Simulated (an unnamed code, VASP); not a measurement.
# One calculation of TaN, two programs

```
Ta N
1.0
     0.00000    2.36651    2.36651
     4.73301    2.36651    2.36651
     4.73301    4.73301    0.00000
Ta N
2 2
Direct
  0.00000 0.00000 0.00000
  0.00000 0.00000 0.50000
  0.25000 0.25000 0.00000
  0.25000 0.25000 0.50000
```

Alike in both runs: task single point; functional r2SCAN; k mesh 12 × 12 × 6; occupations gaussian, width 0.05 eV; collinear spin.

|  | VASP | unnamed code |
| --- | --- | --- |
| version | VASP 6.6.1 | unnamed code |
| potentials or method | VASP PAW PBE potentials, release 64 (Ta_pv, N) | scalar-relativistic, plane waves, PAW |
| plane-wave cutoff (eV) | 660 | 500 |
| valence electrons in the cell | 32 | 36 |

```csv
,VASP,unnamed code,unnamed code less VASP
gap on the k mesh at the Fermi level (eV),none,none,-
pressure (GPa),1.2,0.0,-1.15
net moment per atom (μB),0.00,0.00,0.000
```

VASP's potentials were made for PBE, not for r2SCAN. A gap of «none» marks a metal or a gap that the smearing closes. VASP's potentials hold 32 valence electrons a cell and the unnamed code's 36, so a difference there can come from the potentials and not from the codes. The unnamed code's warnings: seeded moment not kept.

Neither program's run includes spin-orbit coupling.

How long it took:

- unnamed code: 83 s of wall time on 2 threads of an Arm Neoverse V2, started by `dft run input.yaml --threads 2 --pin off --max-ram 2662MiB --backend cpu --events-out ev --progress --plain --runs-dir out`.

Each time is that of a single run on a shared host, so it is rough. A time includes anything else that the run computed. The unnamed code was a development build.
